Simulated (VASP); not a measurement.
# MnH2O2 (P-3m1) in VASP: a series of runs

MnH2O2 is run at these levels: r2SCAN+U; tasks: single point.

All numbers are computed with VASP 6.6.1; they aren't measurements. Logs are shortened: lines on timing, memory, paths and dates and some standing lists are left out, and cuts for length are marked.

## Step 1: The cell of the first run

The structure is trigonal, space group P-3m1 (No. 164). Conventional cell: a = 3.250 Å, b = 3.250 Å, c = 4.480 Å, α = 90.00°, β = 90.00°, γ = 120.00°. Mn (site symmetry -3m) has 6 O at 2.13 Å and 6 H at 2.74 Å within 2.8 Å. Within 1.3 Å of H (site symmetry 3m) lie 1 O at 0.99 Å. O (site symmetry 3m) has 1 H at 0.99 Å within 1.3 Å.

## Step 2: Single point, r2SCAN+U, collinear spin, ferromagnetic start

File POSCAR:

```
MnH2O2
1.0
    3.2500000000      0.0000000000      0.0000000000
   -1.6250000000      2.8145800000      0.0000000000
    0.0000000000      0.0000000000      4.4800000000
Mn H O
1 2 2
Direct
    0.0000000000      0.0000000000      0.0000000000
    0.3333333333      0.6666666667      0.4460000000
    0.6666666667      0.3333333333      0.5540000000
    0.3333333333      0.6666666667      0.2260000000
    0.6666666667      0.3333333333      0.7740000000
```

File INCAR.step1:

```
PREC = Accurate
ENCUT = 660
ISMEAR = -1
SIGMA = 0.1
LREAL = False
LASPH = True
NELM = 200
ISPIN = 2
MAGMOM = 5.2 0 0 0 0
LMAXMIX = 4
LDAU = True
LDAUTYPE = 2
LDAUL = 2 -1 -1
LDAUU = 6 0 0
LDAUJ = 0 0 0
NBANDS = 26
GGA = PE
ALGO = Normal
EDIFF = 1E-5
LWAVE = True
LCHARG = False
GGA_COMPAT = False
```

File INCAR.step2:

```
PREC = Accurate
ENCUT = 660
EDIFF = 1E-6
ISMEAR = -1
SIGMA = 0.1
LREAL = False
LASPH = True
NELM = 200
ALGO = Normal
ISIF = 2
LWAVE = False
LCHARG = False
ISPIN = 2
MAGMOM = 5.2 0 0 0 0
LORBIT = 11
LMAXMIX = 4
LDAU = True
LDAUTYPE = 2
LDAUL = 2 -1 -1
LDAUU = 6 0 0
LDAUJ = 0 0 0
LDAUPRINT = 1
METAGGA = R2SCAN
LMIXTAU = True
NBANDS = 26
ISTART = 1
GGA_COMPAT = False
```

File KPOINTS:

```
Automatic mesh
0
Gamma
  7 7 5
```

Potentials or basis: VASP PAW PBE potentials, release 64 (Mn_pv, H, O).

Command:

```sh
> cat potpaw_PBE.64/Mn_pv/POTCAR potpaw_PBE.64/H/POTCAR potpaw_PBE.64/O/POTCAR > POTCAR
> cp INCAR.step1 INCAR
> mpirun -np 1 vasp_std > vasp.out
> cp INCAR.step2 INCAR
> mpirun -np 1 vasp_std > vasp.out
```

OUTCAR:

```text
PREC = Accurate
   ENCUT = 660
   EDIFF = 1E-6
   ISMEAR = -1
   LREAL = False
   LASPH = True
   NELM = 200
   ISIF = 2
   ISPIN = 2
   LORBIT = 11
   METAGGA = R2SCAN
   ISTART = 1

 ion  position               nearest neighbor table
   1  0.000  0.000  0.000-   4 2.13   5 2.13   5 2.13   4 2.13   5 2.13   4 2.13
   2  0.333  0.667  0.446-   4 0.99
   3  0.667  0.333  0.554-   5 0.99
   4  0.333  0.667  0.226-   2 0.99   1 2.13   1 2.13   1 2.13
   5  0.667  0.333  0.774-   3 0.99   1 2.13   1 2.13   1 2.13

  LATTYP: Found a hexagonal cell.
 ALAT       =     3.2500000000
 C/A-ratio  =     1.3784615385

  Lattice vectors:

 A1 = (   3.2500000000,   0.0000000000,   0.0000000000)
 A2 = (  -1.6250000000,   2.8145800000,   0.0000000000)
 A3 = (   0.0000000000,   0.0000000000,   4.4800000000)

Analysis of symmetry for initial positions (statically):
=====================================================================
 Subroutine PRICEL returns:
 Original cell was already a primitive cell.

 Routine SETGRP: Setting up the symmetry group for a
 hexagonal supercell.

 Subroutine GETGRP returns: Found 12 space group operations
 (whereof 12 operations were pure point group operations)
 out of a pool of 24 trial point group operations.

The static configuration has the point symmetry D_3d.

Analysis of symmetry for dynamics (positions and initial velocities):
=====================================================================
 Subroutine PRICEL returns:
 Original cell was already a primitive cell.

 Routine SETGRP: Setting up the symmetry group for a
 hexagonal supercell.

 Subroutine GETGRP returns: Found 12 space group operations
 (whereof 12 operations were pure point group operations)
 out of a pool of 24 trial point group operations.

The dynamic configuration has the point symmetry D_3d.

Analysis of structural, dynamic, and magnetic symmetry:
=====================================================================
 Subroutine PRICEL returns:
 Original cell was already a primitive cell.

 Routine SETGRP: Setting up the symmetry group for a
 hexagonal supercell.

 Subroutine GETGRP returns: Found 12 space group operations
 (whereof 12 operations were pure point group operations)
 out of a pool of 24 trial point group operations.

The overall configuration has the point symmetry D_3d.

 Subroutine INISYM returns: Found 12 space group operations
 (whereof 12 operations are pure point group operations),
 and found     1 'primitive' translations

----------------------------------------------------------------------------------------

                                     Primitive cell

  volume of cell :      40.9803

  direct lattice vectors                    reciprocal lattice vectors
     3.250000000  0.000000000  0.000000000     0.307692308  0.177646398  0.000000000
    -1.625000000  2.814580000  0.000000000     0.000000000  0.355292797  0.000000000
     0.000000000  0.000000000  4.480000000     0.000000000  0.000000000  0.223214286

  length of vectors
     3.250000000  3.249997781  4.480000000     0.355292554  0.355292797  0.223214286

  position of ions in fractional coordinates (direct lattice)
     0.000000000  0.000000000  0.000000000
     0.333333333  0.666666667  0.446000000
     0.666666667  0.333333333  0.554000000
     0.333333333  0.666666667  0.226000000
     0.666666667  0.333333333  0.774000000

  ion indices of the primitive-cell ions
   primitive index   ion index
                 1           1
                 2           2
[... 84 lines left out ...]
   TEBEG  =    0.0;   TEEND  =   0.0 temperature during run
   PSTRESS=    0.0 pullay stress
   NELECT =      27.0000    total number of electrons
   NUPDOWN=      -1.0000    fix difference up-down
   EMIN   =  10.00;   EMAX   =-10.00  energy-range for DOS
   EFERMI =   0.00;   METHOD = LEGACY
   ISMEAR =    -1;   SIGMA  =   0.10  broadening in eV -4-tet -1-fermi 0-gaus
   EFERMI_NEDOS =   21; number of points for ismear=-14 and -15
   IALGO  =     38    algorithm
   IMIX   =      4    mixing-type and parameters
     AMIX     =   0.40;   BMIX     =  1.00
     AMIX_MAG =   1.60;   BMIX_MAG =  1.00
  volume/ion in A,a.u.               =       8.20        55.31
  Fermi-wavevector in a.u.,A,eV,Ry     =   1.424528  2.691968 27.610044  2.029281
  Thomas-Fermi vector in A             =   2.545010
   LORBIT       =     11    0 simple, 1 ext, 2 COOP (PROOUT), +10 PAW based schemes
 LDA+U is selected, type is set to LDAUTYPE =  2
   angular momentum for each species LDAUL =     2   -1   -1
   U (eV)           for each species LDAUU =   6.0  0.0  0.0
   J (eV)           for each species LDAUJ =   0.0  0.0  0.0
   METAGGA = R2SCAN    functional components
   LHFCALC =     F    Hartree Fock is set to
   AEXX    =    0.0000 exact exchange contribution
   IVDW    =     0    specifies the selected vdW correction
   LEPSILON=     F    determine dielectric tensor
   LRPA    =     F    only Hartree local field effects (RPA)
 spin polarized calculation
  energy-cutoff  :      660.00
  volume of cell :       40.98
 maximum number of plane-waves:      1594
 NGX is ok and might be reduce to    28

atom =   1  type =  1  l = 2

 onsite density matrix

spin component  1

  0.9703  0.0000  0.0000 -0.0218  0.0000
  0.0000  0.9760  0.0000  0.0000 -0.0218
  0.0000  0.0000  0.9446 -0.0000 -0.0000
 -0.0218  0.0000 -0.0000  0.9760  0.0000
  0.0000 -0.0218 -0.0000  0.0000  0.9703

spin component  2

  0.0350  0.0000  0.0000 -0.0268 -0.0000
  0.0000  0.0446  0.0000 -0.0000 -0.0268
  0.0000  0.0000  0.0070 -0.0000 -0.0000
 -0.0268 -0.0000 -0.0000  0.0446 -0.0000
 -0.0000 -0.0268 -0.0000 -0.0000  0.0350

 occupancies and eigenvectors

  o =  0.0070  v =  0.0000  0.0000  0.0000  0.0000  0.0000 -0.0000 -0.0000 -1.0000 -0.0000 -0.0000      0.0000  0.0000  0.0000  0.0000  0.0000  0.0000  0.0000  0.0000  0.0000  0.0000
  o =  0.0126  v =  0.0000  0.0000  0.0000  0.0000  0.0000  0.0000  0.6418 -0.0000  0.0000  0.7669      0.0000  0.0000  0.0000  0.0000  0.0000  0.0000  0.0000  0.0000  0.0000  0.0000
  o =  0.0126  v =  0.0000  0.0000  0.0000  0.0000  0.0000 -0.7669  0.0000 -0.0000 -0.6418  0.0000      0.0000  0.0000  0.0000  0.0000  0.0000  0.0000  0.0000  0.0000  0.0000  0.0000
  o =  0.0670  v =  0.0000  0.0000  0.0000  0.0000  0.0000  0.0000 -0.7669 -0.0000 -0.0000  0.6418      0.0000  0.0000  0.0000  0.0000  0.0000  0.0000  0.0000  0.0000  0.0000  0.0000
  o =  0.0670  v =  0.0000  0.0000  0.0000  0.0000  0.0000 -0.6418 -0.0000 -0.0000  0.7669  0.0000      0.0000  0.0000  0.0000  0.0000  0.0000  0.0000  0.0000  0.0000  0.0000  0.0000
  o =  0.9446  v =  0.0000 -0.0001 -1.0000  0.0000 -0.0001  0.0000  0.0000  0.0000  0.0000  0.0000      0.0000  0.0000  0.0000  0.0000  0.0000  0.0000  0.0000  0.0000  0.0000  0.0000
  o =  0.9512  v = -0.0000  0.6592 -0.0001 -0.0000  0.7519  0.0000  0.0000  0.0000  0.0000  0.0000      0.0000  0.0000  0.0000  0.0000  0.0000  0.0000  0.0000  0.0000  0.0000  0.0000
  o =  0.9512  v = -0.7519 -0.0000  0.0000 -0.6592 -0.0000  0.0000  0.0000  0.0000  0.0000  0.0000      0.0000  0.0000  0.0000  0.0000  0.0000  0.0000  0.0000  0.0000  0.0000  0.0000
  o =  0.9951  v = -0.0000 -0.7519 -0.0000  0.0000  0.6592  0.0000  0.0000  0.0000  0.0000  0.0000      0.0000  0.0000  0.0000  0.0000  0.0000  0.0000  0.0000  0.0000  0.0000  0.0000
  o =  0.9951  v = -0.6592  0.0000  0.0000  0.7519 -0.0000  0.0000  0.0000  0.0000  0.0000  0.0000      0.0000  0.0000  0.0000  0.0000  0.0000  0.0000  0.0000  0.0000  0.0000  0.0000

 number of electron      26.9999998 magnetization       5.0000002

 Free energy of the ion-electron system (eV)
  ---------------------------------------------------
  ext. energy  EPLUGINS =         0.00000000
  ---------------------------------------------------
  free energy    TOTEN  =       -39.39218955 eV

  energy without entropy =      -39.39218930  energy(sigma->0) =      -39.39218943

 E-fermi :   4.6033     XC(G=0): -11.0891

 val. band max:        3.2227439409   @ k =   0.0000   0.0000   0.4000
 cond. band min:       5.6766895796   @ k =   0.0000   0.0000   0.0000
 fundamental gap:      2.4539456387
 Fermi energy:         4.6033422281

 spin component 1

 k-point     1 :       0.0000    0.0000    0.0000
  band No.  band energies     occupation
      1     -47.3642      1.00000
      2     -47.2846      1.00000
      3     -47.2846      1.00000
      4     -18.0855      1.00000
      5     -16.6858      1.00000
      6      -6.0842      1.00000
[... 1337 lines left out ...]
     24      21.2852      0.00000
     25      24.8970      0.00000

 [... further k-points ...]

 [bands above 25 left out]

------------------------ aborting loop because EDIFF is reached ----------------------------------------

  FORCE on cell =-STRESS in cart. coord.  units (eV):
  Direction    XX          YY          ZZ          XY          YZ          ZX
  --------------------------------------------------------------------------------------
  -------------------------------------------------------------------------------------
  Total        3.2210874      3.2210816      0.9938956      0.0000000      0.0000000     -0.0000000
  in kB      125.9325871    125.9323578     38.8576345      0.0000000      0.0000000     -0.0000000
  external PRESSURE =      96.9075264 kB  Pullay stress =       0.0000000 kB

 VOLUME and BASIS-vectors are now :
 -----------------------------------------------------------------------------
  energy-cutoff  :      660.00
  volume of cell :       40.98
      direct lattice vectors                 reciprocal lattice vectors
     3.250000000  0.000000000  0.000000000     0.307692308  0.177646398  0.000000000
    -1.625000000  2.814580000  0.000000000     0.000000000  0.355292797  0.000000000
     0.000000000  0.000000000  4.480000000     0.000000000  0.000000000  0.223214286

 POSITION                                       TOTAL-FORCE (eV/Angst)
 -----------------------------------------------------------------------------------
      0.00000      0.00000      0.00000         0.000000      0.000000     -0.000000
     -0.00000      1.87639      1.99808         0.000000      0.000000     -0.883841
      1.62500      0.93819      2.48192        -0.000000      0.000000      0.883841
     -0.00000      1.87639      1.01248         0.000000     -0.000000      2.010893
      1.62500      0.93819      3.46752        -0.000000      0.000000     -2.010893
 -----------------------------------------------------------------------------------
    total drift:                                0.000000     -0.000000      0.000000

  FREE ENERGIE OF THE ION-ELECTRON SYSTEM (eV)
  ---------------------------------------------------
  free  energy   TOTEN  =       -39.3921895518 eV

  energy  without entropy=      -39.3921893027  energy(sigma->0) =      -39.39218943

 total charge

# of ion       s       p       d       tot
------------------------------------------
    1        0.214   6.195   4.983  11.392
    2        0.603   0.125   0.000   0.728
    3        0.603   0.125   0.000   0.728
    4        1.558   3.615   0.000   5.173
    5        1.558   3.615   0.000   5.173
--------------------------------------------------
tot          4.536  13.675   4.983  23.195

 magnetization (x)

# of ion       s       p       d       tot
------------------------------------------
    1        0.022   0.025   4.661   4.709
    2        0.004   0.001   0.000   0.006
    3        0.004   0.001   0.000   0.006
    4        0.011   0.033   0.000   0.045
    5        0.011   0.033   0.000   0.045
--------------------------------------------------
tot          0.054   0.094   4.661   4.809
```

It took 5 min on 1 thread of Intel Xeon 8259CL, shared host; peak memory 0.25 GiB.

Results:

```yaml
Free_energy: -39.3922 eV
Pressure: 9.7 GPa
Largest_force: 2.011 eV/Å
Band_gap_on_the_k_mesh: 2.45 eV (least direct gap 2.65 eV)
Net_moment: 5.00 μB per cell
Site_moments: Mn +4.71; H +0.01; O +0.04 μB
Valence_electrons_inside_the_program's_atomic_spheres: Mn 11.39; H 0.73; O 5.17
```

Forces on the atoms (eV/Å):
```
Mn   0.000  0.000  0.000
H    0.000  0.000 -0.884
H    0.000  0.000  0.884
O    0.000  0.000  2.011
O    0.000  0.000 -2.011
```

Stress tensor (GPa, compression positive):
```
12.59  0.00  0.00
 0.00 12.59  0.00
 0.00  0.00  3.89
```

Levels at points of the mesh, in eV from the valence-band top:
Spin up:
```
           k point  band 13  band 14  band 15  band 16  band 17  band 18  band 19  band 20
(0.00, 0.00, 0.00)    -2.31    -2.31    -0.20    -0.20     2.45     6.16    11.65    15.00
```
Spin down:
```
           k point  band 7  band 8  band 9  band 10  band 11  band 12  band 13  band 14  band 15  band 16
(0.00, 0.00, 0.00)   -5.19   -3.37   -3.37    -2.14    -2.14     3.12     6.82     7.25     7.33     7.33
```

Eigenvalues of the final occupation matrices:
| site | spin | trace | eigenvalues |
| --- | --- | --- | --- |
| site 1 d | 1 | 4.84 | 0.94 0.95 0.95 1.00 1.00 |
| site 1 d | 2 | 0.17 | 0.01 0.01 0.01 0.07 0.07 |

Caveat: the stress differs along the axes, from 4 to 13 GPa; the PAW data sets were made with another functional, which shifts forces and pressure a little; a cell with one magnetic atom can't hold antiferromagnetic order, which such compounds often take.

## Step 3: Single point, r2SCAN+U, collinear spin, ferromagnetic start

POSCAR is that of step 2.

File INCAR.step1:

```
PREC     = Accurate       # precision mode
ENCUT    = 660            # plane-wave cutoff, eV
ISMEAR   = -1             # smearing method
SIGMA    = 0.1            # smearing width, eV
LREAL    = False          # projectors in reciprocal space
LASPH    = True           # aspherical terms in the spheres
NELM     = 200            # most SCF steps
ISPIN    = 2              # spin polarisation
MAGMOM   = 5.2 0 0 0 0    # initial moments
LMAXMIX  = 4              # l up to which the mixer works
LDAU     = True           # DFT+U
LDAUTYPE = 2            
LDAUL    = 2 -1 -1        # shell
LDAUU    = 8 0 0          # U, eV
LDAUJ    = 0 0 0        
NBANDS   = 26             # bands
GGA      = PE             # functional
ALGO     = Normal         # electronic algorithm
EDIFF    = 1E-5           # SCF threshold, eV
LWAVE    = True           # write WAVECAR
LCHARG   = False          # write CHGCAR
GGA_COMPAT= False
```

File INCAR.step2:

```
PREC     = Accurate       # precision mode
ENCUT    = 660            # plane-wave cutoff, eV
EDIFF    = 1E-6           # SCF threshold, eV
ISMEAR   = -1             # smearing method
SIGMA    = 0.1            # smearing width, eV
LREAL    = False          # projectors in reciprocal space
LASPH    = True           # aspherical terms in the spheres
NELM     = 200            # most SCF steps
ALGO     = Normal         # electronic algorithm
ISIF     = 2              # what is computed and relaxed
LWAVE    = False          # write WAVECAR
LCHARG   = False          # write CHGCAR
ISPIN    = 2              # spin polarisation
MAGMOM   = 5.2 0 0 0 0    # initial moments
LORBIT   = 11             # projections on sites
LMAXMIX  = 4              # l up to which the mixer works
LDAU     = True           # DFT+U
LDAUTYPE = 2            
LDAUL    = 2 -1 -1        # shell
LDAUU    = 8 0 0          # U, eV
LDAUJ    = 0 0 0        
LDAUPRINT= 1            
METAGGA  = R2SCAN         # meta-GGA
LMIXTAU  = True         
NBANDS   = 26             # bands
ISTART   = 1            
GGA_COMPAT= False
```

KPOINTS is that of step 2.

Potentials or basis: VASP PAW PBE potentials, release 64 (Mn_pv, H, O).

Command:

```sh
> cat potpaw_PBE.64/Mn_pv/POTCAR potpaw_PBE.64/H/POTCAR potpaw_PBE.64/O/POTCAR > POTCAR
> cp INCAR.step1 INCAR
> mpirun -np 1 vasp_std > vasp.out
> cp INCAR.step2 INCAR
> mpirun -np 1 vasp_std > vasp.out
```

Run time: 5.4 min. Hardware: 1 thread of Intel Xeon 8259CL, shared host; peak memory 0.25 GiB.

Results (log left out):

```yaml
Free_energy: -39.1006 eV
Pressure: 10.2 GPa
Largest_force: 2.079 eV/Å
Band_gap_on_the_k_mesh: 2.84 eV (least direct gap 3.05 eV)
Net_moment: 5.00 μB per cell
Site_moments: Mn +4.75; H +0.01; O +0.03 μB
Valence_electrons_inside_the_program's_atomic_spheres: Mn 11.40; H 0.73; O 5.18
```

Forces on the atoms (eV/Å):
```
Mn   0.000  0.000  0.000
H    0.000  0.000 -0.900
H    0.000  0.000  0.900
O    0.000  0.000  2.079
O    0.000  0.000 -2.079
```

Stress tensor (GPa, compression positive):
```
13.20  0.00  0.00
 0.00 13.20  0.00
 0.00  0.00  4.24
```

Levels at points of the mesh, in eV from the valence-band top:
Spin up:
| k point | band 12 | band 13 | band 14 | band 15 | band 16 | band 17 | band 18 | band 19 | band 20 | band 21 |
| --- | --- | --- | --- | --- | --- | --- | --- | --- | --- | --- |
| (0.00, 0.00, 0.00) | -3.59 | -1.91 | -1.91 | -0.21 | -0.21 | 2.84 | 6.55 | 12.05 | 15.32 | 15.38 |
Spin down:
| k point | band 9 | band 10 | band 11 | band 12 | band 13 | band 14 |
| --- | --- | --- | --- | --- | --- | --- |
| (0.00, 0.00, 0.00) | -2.91 | -1.77 | -1.77 | 3.50 | 7.19 | 8.42 |

Eigenvalues of the final occupation matrices:
```tsv
site	spin	trace	eigenvalues
site 1 d	1	4.86	0.95 0.96 0.96 1.00 1.00
site 1 d	2	0.15	0.01 0.01 0.01 0.06 0.06
```

Caveat: the stress differs along the axes, from 4 to 13 GPa; the PAW data sets were made with another functional, which shifts forces and pressure a little; a cell with one magnetic atom can't hold antiferromagnetic order, which such compounds often take. The state reached can hang on the start; a lower one may exist.
